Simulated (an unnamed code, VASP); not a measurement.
Two plane-wave programs on CdF2

```
Cd F
1.0
     0.00000    2.74064    2.74064
     2.74064    0.00000    2.74064
     2.74064    2.74064    0.00000
Cd F
1 2
Direct
  0.00000 0.00000 0.00000
  0.25000 0.25000 0.25000
  0.75000 0.75000 0.75000
```

Alike in both runs: functional PBE; k mesh 8 × 8 × 8; occupations gaussian, width 0.02 eV; no spin polarisation.

The unnamed code relaxed the structure, and its values are those at the end. VASP's run is a single point on that final structure, the one shown.

|  | VASP | unnamed code |
| --- | --- | --- |
| version | VASP 6.6.1 | unnamed code |
| potentials or method | VASP PAW PBE potentials, release 64 (Cd, F) | scalar-relativistic, plane waves, PAW |
| plane-wave cutoff (eV) | 600 | 420 |
| valence electrons in the cell | 26 | 34 |

The unnamed code gave:

| Quantity | Value |
| --- | --- |
| gap on the k mesh at the Fermi level (eV) | 2.92 |
| least direct gap on the mesh (eV) | 3.47 |
| pressure (GPa) | 0.0 |

Question: Estimate VASP's values.

Answer: gap on the k mesh at the Fermi level (eV): 2.89; least direct gap on the mesh (eV): 3.45; pressure (GPa): 0.4.

The functional is the same, so the differences come from potentials, cutoffs and numerics. VASP's potentials hold 26 valence electrons a cell and the unnamed code's 34, so a difference there can come from the potentials and not from the codes.

Time and hardware:

- unnamed code: 3.5 s of wall time on 4 threads of an Intel Xeon 6975P-C (Granite Rapids), started by `dft run input.yaml --threads 4 --pin off --max-ram 6144MiB --backend cpu --events-out ev --progress --plain --runs-dir out`.

Each time is that of a single run on a host shared with other jobs, which can slow it. The unnamed code's time covers its whole relaxation, of 7 steps. The unnamed code was a development build. These times show the scale of the cost.
